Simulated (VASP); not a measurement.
# Al in VASP: notebook, part 2 of 2

VASP 6.6.1. The steps go on from the part before.

**3. Single point, PBEsol**

INCAR reads:

```
PREC = Accurate
ENCUT = 520
EDIFF = 1E-6
ISMEAR = -1
SIGMA = 0.1
LREAL = False
LASPH = True
NELM = 100
ALGO = Normal
ISIF = 2
LWAVE = False
LCHARG = False
GGA = PS
NBANDS = 16
```

KPOINTS reads:

```
regular mesh
0
Gamma
  15 15 1
```

POSCAR reads:

```
Al
1.0
    2.8395982910      0.0000000000      0.0000000000
   -1.4197991455      2.4591642566      0.0000000000
    0.0000000000      0.0000000000     25.2741000000
Al
5
Direct
    0.8333333333      0.1666666667      0.3142881639
    0.1666666667      0.8333333333      0.4074033804
    0.5000000000      0.5000000000      0.5000000114
    0.8333333333      0.1666666667      0.5925965672
    0.1666666667      0.8333333333      0.6857118771
```

Potentials or basis: VASP PAW PBE potentials, release 64 (Al).

Command:

```bash
$ cat potpaw_PBE.64/Al/POTCAR > POTCAR
$ mpirun -np 1 vasp_std > vasp.out
```

OUTCAR:

```text
PREC = Accurate
   ENCUT = 520
   EDIFF = 1E-6
   ISMEAR = -1
   LREAL = False
   LASPH = True
   NELM = 100
   ISIF = 2
   GGA = PS

 ion  position               nearest neighbor table
   1  0.833  0.167  0.314-   2 2.87   2 2.87   2 2.87
   2  0.167  0.833  0.407-   3 2.86   3 2.86   3 2.86   1 2.87   1 2.87   1 2.87
   3  0.500  0.500  0.500-   4 2.86   4 2.86   4 2.86   2 2.86   2 2.86   2 2.86
   4  0.833  0.167  0.593-   3 2.86   3 2.86   3 2.86   5 2.87   5 2.87   5 2.87
   5  0.167  0.833  0.686-   4 2.87   4 2.87   4 2.87

  LATTYP: Found a hexagonal cell.
 ALAT       =     2.8395982910
 C/A-ratio  =     8.9005899462

  Lattice vectors:

 A1 = (   2.8395982910,   0.0000000000,   0.0000000000)
 A2 = (  -1.4197991455,   2.4591642566,   0.0000000000)
 A3 = (   0.0000000000,   0.0000000000,  25.2741000000)

Analysis of symmetry for initial positions (statically):
=====================================================================
 Subroutine PRICEL returns:
 Original cell was already a primitive cell.

 Routine SETGRP: Setting up the symmetry group for a
 hexagonal supercell.

 Subroutine GETGRP returns: Found 12 space group operations
 (whereof  4 operations were pure point group operations)
 out of a pool of 24 trial point group operations.

The static configuration has the point symmetry C_2h.
 The point group associated with its full space group is D_3d.

Analysis of symmetry for dynamics (positions and initial velocities):
=====================================================================
 Subroutine PRICEL returns:
 Original cell was already a primitive cell.

 Routine SETGRP: Setting up the symmetry group for a
 hexagonal supercell.

 Subroutine GETGRP returns: Found 12 space group operations
 (whereof  4 operations were pure point group operations)
 out of a pool of 24 trial point group operations.

The dynamic configuration has the point symmetry C_2h.
 The point group associated with its full space group is D_3d.

[... 127 lines left out ...]
  Thomas-Fermi vector in A             =   1.809061
   LORBIT       =      0    0 simple, 1 ext, 2 COOP (PROOUT), +10 PAW based schemes
   GGA     = PS    functional components
   LHFCALC =     F    Hartree Fock is set to
   AEXX    =    0.0000 exact exchange contribution
   IVDW    =     0    specifies the selected vdW correction
   LEPSILON=     F    determine dielectric tensor
   LRPA    =     F    only Hartree local field effects (RPA)
 non-spin polarized calculation
  energy-cutoff  :      520.00
  volume of cell :      176.49
 maximum number of plane-waves:      4785
 NGX is ok and might be reduce to    24

 number of electron      15.0000000 magnetization

 Free energy of the ion-electron system (eV)
  ---------------------------------------------------
  ext. energy  EPLUGINS =         0.00000000
  ---------------------------------------------------
  free energy    TOTEN  =       -19.65462745 eV

  energy without entropy =      -19.58550911  energy(sigma->0) =      -19.62006828

 E-fermi :   1.5524     XC(G=0):  -5.4982

 val. band max:        1.4789468073   @ k =   0.3333   0.2667   0.0000
 cond. band min:       1.5548316693   @ k =   0.2000   0.0667   0.0000
 fundamental gap:      0.0758848620
 Fermi energy:         1.5523736048

 k-point     1 :       0.0000    0.0000    0.0000
  band No.  band energies     occupation
      1      -9.3998      2.00000
      2      -8.6944      2.00000
      3      -7.5866      2.00000
      4      -6.0870      2.00000
      5      -4.1872      2.00000
      6      -2.1299      2.00000
[... 433 lines left out ...]
      3      -2.0979      2.00000
      4      -2.0191      2.00000
      5      -1.1695      2.00000
      6      -0.8929      2.00000
[... 8 lines left out ...]
     15       4.4650      0.00000
     16       5.2101      0.00000

 [... further k-points ...]

------------------------ aborting loop because EDIFF is reached ----------------------------------------

  FORCE on cell =-STRESS in cart. coord.  units (eV):
  Direction    XX          YY          ZZ          XY          YZ          ZX
  --------------------------------------------------------------------------------------
  -------------------------------------------------------------------------------------
  Total       -1.6380215     -1.6380215      0.0312458      0.0000000      0.0000000     -0.0000000
  in kB      -14.8699680    -14.8699680      0.2836496      0.0000000      0.0000000     -0.0000000
  external PRESSURE =      -9.8187621 kB  Pullay stress =       0.0000000 kB

 VOLUME and BASIS-vectors are now :
 -----------------------------------------------------------------------------
  energy-cutoff  :      520.00
  volume of cell :      176.49
      direct lattice vectors                 reciprocal lattice vectors
     2.839598291  0.000000000  0.000000000     0.352162488  0.203321107  0.000000000
    -1.419799146  2.459164257  0.000000000     0.000000000  0.406642215  0.000000000
     0.000000000  0.000000000 25.274100000     0.000000000  0.000000000  0.039566196

 POSITION                                       TOTAL-FORCE (eV/Angst)
 -----------------------------------------------------------------------------------
      2.12970      0.40986      7.94335        -0.000000      0.000000     -0.003548
     -0.70990      2.04930     10.29675         0.000000     -0.000000     -0.000009
      0.70990      1.22958     12.63705        -0.000000      0.000000      0.000000
      2.12970      0.40986     14.97734         0.000000      0.000000      0.000009
     -0.70990      2.04930     17.33075        -0.000000     -0.000000      0.003548
 -----------------------------------------------------------------------------------
    total drift:                               -0.000000      0.000000      0.000054

  FREE ENERGIE OF THE ION-ELECTRON SYSTEM (eV)
  ---------------------------------------------------
  free  energy   TOTEN  =       -19.6546274529 eV

  energy  without entropy=      -19.5855091089  energy(sigma->0) =      -19.62006828
```

OSZICAR:

```text
N       E                     dE             d eps       ncg     rms          rms(c)
DAV:   1     0.286102893014E+02    0.28610E+02   -0.45444E+03   864   0.650E+02
DAV:   2    -0.185555269030E+02   -0.47166E+02   -0.42006E+02  1208   0.107E+02
DAV:   3    -0.202756826269E+02   -0.17202E+01   -0.16951E+01  1184   0.213E+01
[... 14 lines left out ...]
DAV:  18    -0.196545693517E+02   -0.19411E-04   -0.35834E-07   944   0.261E-03    0.375E-03
DAV:  19    -0.196546192610E+02   -0.49909E-04   -0.51331E-06   816   0.486E-03    0.942E-04
DAV:  20    -0.196546246640E+02   -0.54030E-05   -0.25607E-07   880   0.140E-03    0.859E-04
DAV:  21    -0.196546270913E+02   -0.24273E-05   -0.13396E-07   752   0.827E-04    0.202E-04
DAV:  22    -0.196546274529E+02   -0.36165E-06   -0.12212E-08   752   0.332E-04
   1 F= -.19654627E+02 E0= -.19620068E+02  d E =-.691183E-01
```

stdout:

```text
POSCAR found type information on POSCAR Al
 POSCAR found :  1 types and       5 ions
 scaLAPACK will be used
 -----------------------------------------------------------------------------
|                                                                             |
|                                                                             |
|     You enforced a specific xc type in the INCAR file but a different       |
|     I HOPE YOU KNOW WHAT YOU ARE DOING!                                     |
|                                                                             |
 -----------------------------------------------------------------------------

 LDA part: xc-table for (Slater+PW92), standard interpolation
 POSCAR, INCAR and KPOINTS ok, starting setup
 FFT: planning ... GRIDC
 FFT: planning ... GRID_SOFT
 FFT: planning ... GRID
 WAVECAR not read
 entering main loop
```

Run time: 2.3 min. Hardware: 1 thread of AMD EPYC 7R43 (Zen 3), shared host; peak memory 0.28 GiB.

What came out:

| Property | Result |
| --- | --- |
| Free energy | -19.6546 eV |
| Largest force | 0.004 eV/Å |
| Band gap on the k mesh | zero (an odd number of electrons rules out a gap without spin polarisation) |

Forces in eV/Å, atoms in the order of the input:
```
Al   0.000  0.000 -0.004
Al   0.000  0.000  0.000
Al   0.000  0.000  0.000
Al   0.000  0.000  0.000
Al   0.000  0.000  0.004
```

Caveat: there is no dipole correction, which matters where the two faces differ; the PAW data sets were made with another functional, which shifts forces and pressure a little.

The gap in the log of VASP goes by the Fermi energy; the results here count the filled bands.